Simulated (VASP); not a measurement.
# CdF2 in VASP: settings compared

The runs below take CdF2 through single point, with PBE, r2SCAN.

All numbers are computed with VASP 6.6.1; they aren't measurements. Logs are shortened: lines on timing, memory, paths and dates and some standing lists are left out, and cuts for length are marked.

**1. The cell of the first run**

Symmetry: Immm, No. 71, orthorhombic system. Conventional cell: a = 3.753 Å, b = 3.867 Å, c = 5.388 Å, α = 90.00°, β = 90.00°, γ = 90.00°. Cd (site symmetry mmm) has 8 F at 2.32 to 2.35 Å within 3.1 Å. Within 3.1 Å of F (site symmetry mm2) lie 4 Cd at 2.32 to 2.35 Å and 6 F at 2.68 to 2.71 Å.

**2. Single point, PBE (shear xy strain +3.0%)**

INCAR

```
ALGO     = Normal         # electronic algorithm
EDIFF    = 1E-6           # SCF threshold, eV
ENCUT    = 520            # plane-wave cutoff, eV
GGA      = PE             # functional
ISIF     = 2              # what is computed and relaxed
ISMEAR   = -1             # smearing method
LASPH    = T              # aspherical terms in the spheres
LCHARG   = T              # write CHGCAR
LELF     = T              # ELF
LREAL    = F              # projectors in reciprocal space
LVHAR    = T            
LWAVE    = F              # write WAVECAR
NBANDS   = 20             # bands
NELM     = 100            # most SCF steps
PREC     = Accurate       # precision mode
SIGMA    = 0.02           # smearing width, eV
```

KPOINTS

```
k-points
0
Gamma
  8 8 8
```

POSCAR

```
CdF2
1.0
    0.0404126652      2.6941776783      2.6941776783
    2.6941776783      0.0404126652      2.6941776783
    2.7345903434      2.7345903434     -0.0000000001
Cd F
1 2
Direct
    0.0000000000      0.0000000000      0.0000000000
    0.2483167406      0.2483167406      0.2516832594
    0.7516832594      0.7516832594      0.7483167406
```

Potentials or basis: VASP PAW PBE potentials, release 64 (Cd, F).

Run with:

```bash
> cat potpaw_PBE.64/Cd/POTCAR potpaw_PBE.64/F/POTCAR > POTCAR
> mpirun -np 1 vasp_std > vasp.out
```

OUTCAR:

```text
EDIFF = 1E-6
   ENCUT = 520
   GGA = PE
   ISIF = 2
   ISMEAR = -1
   LASPH = T
   LREAL = F
   NELM = 100
   PREC = Accurate

 ion  position               nearest neighbor table
   1  0.000  0.000  0.000-   3 2.32   3 2.32   2 2.32   2 2.32   3 2.35   2 2.35   3 2.35   2 2.35

   2  0.248  0.248  0.252-   1 2.32   1 2.32   1 2.35   1 2.35
   3  0.752  0.752  0.748-   1 2.32   1 2.32   1 2.35   1 2.35

  LATTYP: Found a body centered orthorhombic cell.
 ALAT       =     3.7529904729
 B/A-ratio  =     1.0304568528
 C/A-ratio  =     1.4357498096

  Lattice vectors:

 A1 = (   2.6941776782,   0.0404126651,  -2.6941776784)
 A2 = (  -2.6941776783,  -0.0404126652,  -2.6941776783)
 A3 = (   0.0404126652,   2.6941776783,   2.6941776783)

Analysis of symmetry for initial positions (statically):
=====================================================================
 Subroutine PRICEL returns:
 Original cell was already a primitive cell.

 Routine SETGRP: Setting up the symmetry group for a
 body centered orthorhombic supercell.

 Subroutine GETGRP returns: Found  8 space group operations
 (whereof  8 operations were pure point group operations)
 out of a pool of  8 trial point group operations.

The static configuration has the point symmetry D_2h.

Analysis of symmetry for dynamics (positions and initial velocities):
=====================================================================
 Subroutine PRICEL returns:
 Original cell was already a primitive cell.

 Routine SETGRP: Setting up the symmetry group for a
 body centered orthorhombic supercell.

 Subroutine GETGRP returns: Found  8 space group operations
 (whereof  8 operations were pure point group operations)
 out of a pool of  8 trial point group operations.

The dynamic configuration has the point symmetry D_2h.

 Subroutine INISYM returns: Found  8 space group operations
 (whereof  8 operations are pure point group operations),
 and found     1 'primitive' translations

----------------------------------------------------------------------------------------

                                     Primitive cell

  volume of cell :      39.1031

  direct lattice vectors                    reciprocal lattice vectors
     0.040412665  2.694177678  2.694177678    -0.188411558  0.188411558  0.185585384
     2.694177678  0.040412665  2.694177678     0.188411558 -0.188411558  0.185585384
     2.734590343  2.734590343 -0.000000000     0.182842743  0.182842743 -0.185585384

  length of vectors
     3.810356927  3.810356927  3.867294751     0.324714898  0.324714898  0.318284264

  position of ions in fractional coordinates (direct lattice)
     0.000000000  0.000000000  0.000000000
     0.248316741  0.248316741  0.251683259
     0.751683259  0.751683259  0.748316741

  ion indices of the primitive-cell ions
   primitive index   ion index
                 1           1
                 2           2
                 3           3

----------------------------------------------------------------------------------------

 KPOINTS: k-points

Automatic generation of k-mesh.
 Grid dimensions read from file:
 generate k-points for:    8    8    8

 Generating k-lattice:

  Cartesian coordinates                     Fractional coordinates (reciprocal lattice)
    -0.023551445  0.023551445  0.023198173     0.125000000  0.000000000  0.000000000
     0.023551445 -0.023551445  0.023198173     0.000000000  0.125000000  0.000000000
     0.022855343  0.022855343 -0.023198173     0.000000000  0.000000000  0.125000000

  Length of vectors
     0.040589362  0.040589362  0.039785533

  Shift w.r.t. Gamma in fractional coordinates (k-lattice)
     0.000000000  0.000000000  0.000000000

 Subroutine IBZKPT returns following result:
 ===========================================

 Found     95 irreducible k-points:

 Following reciprocal coordinates:
            Coordinates               Weight
  0.000000  0.000000  0.000000      1.000000
  0.125000 -0.000000  0.000000      4.000000
  0.250000 -0.000000  0.000000      4.000000
  0.375000 -0.000000 -0.000000      4.000000
  0.500000 -0.000000  0.000000      2.000000
  0.125000  0.125000 -0.000000      2.000000
[... 16 lines left out ...]
  0.125000 -0.000000  0.125000      4.000000
  0.250000 -0.000000  0.125000      8.000000
 [... further k-points ...]
   k-points           NKPTS =     95   k-points in BZ     NKDIM =     95   number of bands    NBANDS=     20
   number of dos      NEDOS =    301   number of ions     NIONS =      3
   total plane-waves  NPLWV =  23520
   dimension x,y,z NGX =    28 NGY =   28 NGZ =   30
   dimension x,y,z NGXF=    56 NGYF=   56 NGZF=   60
   ions per type =               1   2
   NGX,Y,Z   is equivalent  to a cutoff of  12.22, 12.22, 12.90 a.u.
   NGXF,Y,Z  is equivalent  to a cutoff of  24.43, 24.43, 25.79 a.u.
 SYSTEM =  unknown system
   PREC   = accura    normal or accurate (medium, high low for compatibility)
   ISTART =      0    job   : 0-new  1-cont  2-samecut
   ICHARG =      2    charge: 1-file 2-atom 10-const
   ISPIN  =      1    spin polarized calculation?
   LNONCOLLINEAR =      F non collinear calculations
   LSORBIT =      F    spin-orbit coupling
   LASPH  =      T    aspherical Exc in radial PAW
   ENCUT  =  520.0 eV  38.22 Ry    6.18 a.u.   7.08  7.08  7.19*2*pi/ulx,y,z
   NELM   =    100;   NELMIN=  2; NELMDL= -5     # of ELM steps
   EDIFF  = 0.1E-05   stopping-criterion for ELM
   LREAL  =      F    real-space projection
   EDIFFG = 0.1E-04   stopping-criterion for IOM
   NSW    =      0    number of steps for IOM
   IBRION =     -1    ionic relax: 0-MD 1-quasi-New 2-CG
   NFREE  =      0    steps in history (QN), initial steepest desc. (CG)
   ISIF   =      2    stress and relaxation
   ISYM   =      2    0-nonsym 1-usesym 2-fastsym
   POTIM  = 0.5000    time-step for ionic-motion
   TEBEG  =    0.0;   TEEND  =   0.0 temperature during run
   PSTRESS=    0.0 pullay stress
   NELECT =      26.0000    total number of electrons
   NUPDOWN=      -1.0000    fix difference up-down
   EMIN   =  10.00;   EMAX   =-10.00  energy-range for DOS
   EFERMI =   0.00;   METHOD = LEGACY
   ISMEAR =    -1;   SIGMA  =   0.02  broadening in eV -4-tet -1-fermi 0-gaus
   EFERMI_NEDOS =   21; number of points for ismear=-14 and -15
   IALGO  =     38    algorithm
   IMIX   =      4    mixing-type and parameters
     AMIX     =   0.40;   BMIX     =  1.00
     AMIX_MAG =   1.60;   BMIX_MAG =  1.00
  volume/ion in A,a.u.               =      13.03        87.96
  Fermi-wavevector in a.u.,A,eV,Ry     =   1.428880  2.700191 27.778971  2.041697
  Thomas-Fermi vector in A             =   2.548894
   LORBIT       =      0    0 simple, 1 ext, 2 COOP (PROOUT), +10 PAW based schemes
   GGA     = PE    functional components
   LHFCALC =     F    Hartree Fock is set to
   AEXX    =    0.0000 exact exchange contribution
   IVDW    =     0    specifies the selected vdW correction
   LEPSILON=     F    determine dielectric tensor
   LRPA    =     F    only Hartree local field effects (RPA)
 non-spin polarized calculation
  energy-cutoff  :      520.00
  volume of cell :       39.10
 maximum number of plane-waves:      1071
   NGX = 15   NGY = 15   NGZ = 15

 number of electron      26.0000006 magnetization

 Free energy of the ion-electron system (eV)
  ---------------------------------------------------
  ext. energy  EPLUGINS =         0.00000000
  ---------------------------------------------------
  free energy    TOTEN  =       -10.85671023 eV

  energy without entropy =      -10.85671023  energy(sigma->0) =      -10.85671023

 E-fermi :  -0.8813     XC(G=0): -10.4124

 val. band max:       -1.3095918997   @ k =  -0.2500   0.5000   0.2500
 cond. band min:       1.7582071832   @ k =   0.0000   0.0000   0.0000
 fundamental gap:      3.0677990829
 Fermi energy:        -0.8813067752

 k-point     1 :       0.0000    0.0000    0.0000
  band No.  band energies     occupation
      1     -22.1174      2.00000
      2     -21.0128      2.00000
      3      -6.9360      2.00000
      4      -6.9291      2.00000
      5      -6.9173      2.00000
      6      -5.7196      2.00000
[... 12 lines left out ...]
     19      18.5860      0.00000
     20      18.5972      0.00000

 k-point     2 :       0.1250   -0.0000    0.0000
  band No.  band energies     occupation
      1     -22.0667      2.00000
      2     -21.0577      2.00000
      3      -6.8701      2.00000
      4      -6.8554      2.00000
      5      -6.7658      2.00000
      6      -5.7400      2.00000
[... 12 lines left out ...]
     19      18.1152      0.00000
     20      18.1935      0.00000

 k-point     3 :       0.2500   -0.0000    0.0000
  band No.  band energies     occupation
      1     -21.9307      2.00000
      2     -21.1779      2.00000
      3      -6.7292      2.00000
      4      -6.7127      2.00000
      5      -6.3175      2.00000
      6      -5.7598      2.00000
[... 12 lines left out ...]
     19      17.5491      0.00000
     20      18.2689      0.00000

 k-point     4 :       0.3750   -0.0000   -0.0000
  band No.  band energies     occupation
      1     -21.7453      2.00000
      2     -21.3435      2.00000
      3      -6.6168      2.00000
      4      -6.5982      2.00000
      5      -5.7613      2.00000
      6      -5.7067      2.00000
[... 12 lines left out ...]
     19      17.1287      0.00000
     20      17.7788      0.00000

 k-point     5 :       0.5000   -0.0000    0.0000
  band No.  band energies     occupation
      1     -21.5825      2.00000
      2     -21.4972      2.00000
      3      -6.5847      2.00000
      4      -6.5654      2.00000
      5      -5.6508      2.00000
      6      -5.6402      2.00000
[... 12 lines left out ...]
     19      16.9958      0.00000
     20      17.4202      0.00000
[... 353 lines left out ...]
      6      -5.6039      2.00000
[... 12 lines left out ...]
     19      18.1451      0.00000
     20      20.1391      0.00000

 k-point    22 :       0.0000    0.0000    0.1250
  band No.  band energies     occupation
      1     -22.0686      2.00000
      2     -21.0568      2.00000
      3      -6.8801      2.00000
      4      -6.8691      2.00000
      5      -6.7573      2.00000
      6      -5.7360      2.00000
[... 12 lines left out ...]
     19      18.1829      0.00000
     20      18.2701      0.00000

 k-point    23 :       0.1250   -0.0000    0.1250
  band No.  band energies     occupation
      1     -22.0526      2.00000
      2     -21.0702      2.00000
      3      -6.8416      2.00000
      4      -6.8405      2.00000
      5      -6.7172      2.00000
      6      -5.7999      2.00000
[... 12 lines left out ...]
     19      18.3374      0.00000
     20      18.7369      0.00000

 k-point    24 :       0.2500   -0.0000    0.1250
  band No.  band energies     occupation
      1     -21.9479      2.00000
      2     -21.1600      2.00000
      3      -6.7112      2.00000
      4      -6.6992      2.00000
      5      -6.3839      2.00000
      6      -5.8910      2.00000
[... 12 lines left out ...]
     19      18.4419      0.00000
     20      19.5102      0.00000

 [... further k-points ...]
[... 5 lines left out ...]
  --------------------------------------------------------------------------------------
  -------------------------------------------------------------------------------------
  Total        1.5256487      1.5256487      1.5274947     -0.1873835      0.0000000      0.0000000
  in kB       62.5106689     62.5106689     62.5863073     -7.6776974      0.0000000      0.0000000
  external PRESSURE =      62.5358817 kB  Pullay stress =       0.0000000 kB

 VOLUME and BASIS-vectors are now :
 -----------------------------------------------------------------------------
  energy-cutoff  :      520.00
  volume of cell :       39.10
      direct lattice vectors                 reciprocal lattice vectors
     0.040412665  2.694177678  2.694177678    -0.188411558  0.188411558  0.185585384
     2.694177678  0.040412665  2.694177678     0.188411558 -0.188411558  0.185585384
     2.734590343  2.734590343 -0.000000000     0.182842743  0.182842743 -0.185585384

 POSITION                                       TOTAL-FORCE (eV/Angst)
 -----------------------------------------------------------------------------------
      0.00000      0.00000      0.00000        -0.000000     -0.000000     -0.000000
      1.36730      1.36730      1.33802        -0.000000     -0.000000     -0.020088
      4.10189      4.10189      4.05034         0.000000      0.000000      0.020088
 -----------------------------------------------------------------------------------
    total drift:                               -0.000000     -0.000000      0.000000

  FREE ENERGIE OF THE ION-ELECTRON SYSTEM (eV)
  ---------------------------------------------------
  free  energy   TOTEN  =       -10.8567102305 eV

  energy  without entropy=      -10.8567102305  energy(sigma->0) =      -10.85671023
```

Wall time 31 s (1 thread of AMD EPYC 9R45 (Zen 5), shared host); peak memory 0.18 GiB.

What came out:

```yaml
Free_energy: -10.8567 eV
Pressure: 6.3 GPa
Largest_force: 0.020 eV/Å
Band_gap_on_the_k_mesh: 3.07 eV (least direct gap 3.51 eV)
```

Forces in eV/Å, atoms in the order of the input:
```
Cd   0.000  0.000  0.000
F    0.000  0.000 -0.020
F    0.000  0.000  0.020
```

Stress tensor (GPa, compression positive):
```
 6.25 -0.77  0.00
-0.77  6.25  0.00
 0.00  0.00  6.26
```

Levels at points of the mesh, in eV from the valence-band top:
```tsv
k point	band 11	band 12	band 13	band 14	band 15	band 16
(0.00, 0.00, 0.00)	-0.56	-0.51	-0.44	3.07	12.43	12.71
(0.50, 0.00, 0.00)	-1.84	-0.44	-0.42	7.23	9.22	14.32
(0.50, 0.50, 0.00)	-0.50	-0.13	-0.05	8.00	9.65	11.93
(0.00, 0.00, 0.50)	-1.83	-0.38	-0.36	7.11	9.10	14.47
(0.50, 0.00, 0.50)	-0.50	-0.09	-0.09	8.00	9.65	11.93
```

Caveat: the cell differs from its parent crystal (shear xy strain +3.0%); the cell stands under pressure. A k mesh can miss the band edges.

**3. Single point, r2SCAN (uniaxial x strain +2.5%)**

POSCAR

```
CdF2
1.0
    0.0000000000      2.6941776783      2.6941776783
    2.7615321202      0.0000000000      2.6941776783
    2.7615321202      2.6941776783      0.0000000000
Cd F
1 2
Direct
    0.0000000000      0.0000000000      0.0000000000
    0.2500000000      0.2500000000      0.2500000000
    0.7500000000      0.7500000000      0.7500000000
```

INCAR.step1

```
SYSTEM = CdF2
ALGO     = Normal         ! electronic algorithm
EDIFF    = 1E-4           ! SCF threshold, eV
ENCUT    = 520            ! plane-wave cutoff, eV
GGA      = PE             ! functional
ISMEAR   = 0              ! smearing method
LASPH    = .True.         ! aspherical terms in the spheres
LCHARG   = .False.        ! write CHGCAR
LREAL    = .False.        ! projectors in reciprocal space
LWAVE    = .True.         ! write WAVECAR
NBANDS   = 20             ! bands
NELM     = 60             ! most SCF steps
PREC     = Accurate       ! precision mode
SIGMA    = 0.01           ! smearing width, eV
```

INCAR.step2

```
SYSTEM = CdF2
ALGO     = Normal         ! electronic algorithm
EDIFF    = 1E-6           ! SCF threshold, eV
ENCUT    = 520            ! plane-wave cutoff, eV
ISIF     = 2              ! what is computed and relaxed
ISMEAR   = 0              ! smearing method
ISTART   = 1            
LASPH    = .True.         ! aspherical terms in the spheres
LCHARG   = .False.        ! write CHGCAR
LMIXTAU  = .True.       
LREAL    = .False.        ! projectors in reciprocal space
LWAVE    = .False.        ! write WAVECAR
METAGGA  = R2SCAN         ! meta-GGA
NBANDS   = 20             ! bands
NELM     = 60             ! most SCF steps
PREC     = Accurate       ! precision mode
SIGMA    = 0.01           ! smearing width, eV
```

KPOINTS

```
k-points
0
Gamma
  8 8 8
  0 0 0
```

Potentials or basis: VASP PAW PBE potentials, release 64 (Cd, F).

Run with:

```bash
> cat potpaw_PBE.64/Cd/POTCAR potpaw_PBE.64/F/POTCAR > POTCAR
> cp INCAR.step1 INCAR
> mpirun -np 1 vasp_std > vasp.out
> cp INCAR.step2 INCAR
> mpirun -np 1 vasp_std > vasp.out
```

Wall time 85 s (1 thread of AMD EPYC 9R45 (Zen 5), shared host); peak memory 0.17 GiB.

The run converged. Its results:

| Quantity | Value |
| --- | --- |
| Free energy | -33.7129 eV |
| Pressure | -1.8 GPa |
| Band gap on the k mesh | 3.63 eV (least direct gap 4.14 eV) |

Stress tensor (GPa, compression positive):
```
-3.63  0.00  0.00
 0.00 -0.86  0.00
 0.00  0.00 -0.86
```

Levels at points of the mesh, in eV from the valence-band top:
| k point | band 10 | band 11 | band 12 | band 13 | band 14 | band 15 | band 16 | band 17 |
| --- | --- | --- | --- | --- | --- | --- | --- | --- |
| (0.00, 0.00, 0.00) | -0.88 | -0.58 | -0.58 | -0.51 | 3.63 | 13.44 | 13.44 | 13.51 |
| (0.50, 0.00, 0.00) | -1.80 | -1.75 | -0.45 | -0.44 | 7.76 | 9.58 | 15.25 | 15.43 |
| (0.50, 0.50, 0.00) | -2.84 | -0.44 | -0.16 | -0.08 | 8.62 | 10.35 | 12.10 | 14.85 |
| (0.00, 0.50, 0.50) | -2.84 | -0.58 | -0.09 | -0.09 | 8.65 | 10.42 | 12.11 | 15.12 |

Caveat: the cell differs from its parent crystal (uniaxial x strain +2.5%); the PAW data sets were made with another functional, which shifts forces and pressure a little. A k mesh can miss the band edges.

(Continued in part 2 of 2.)
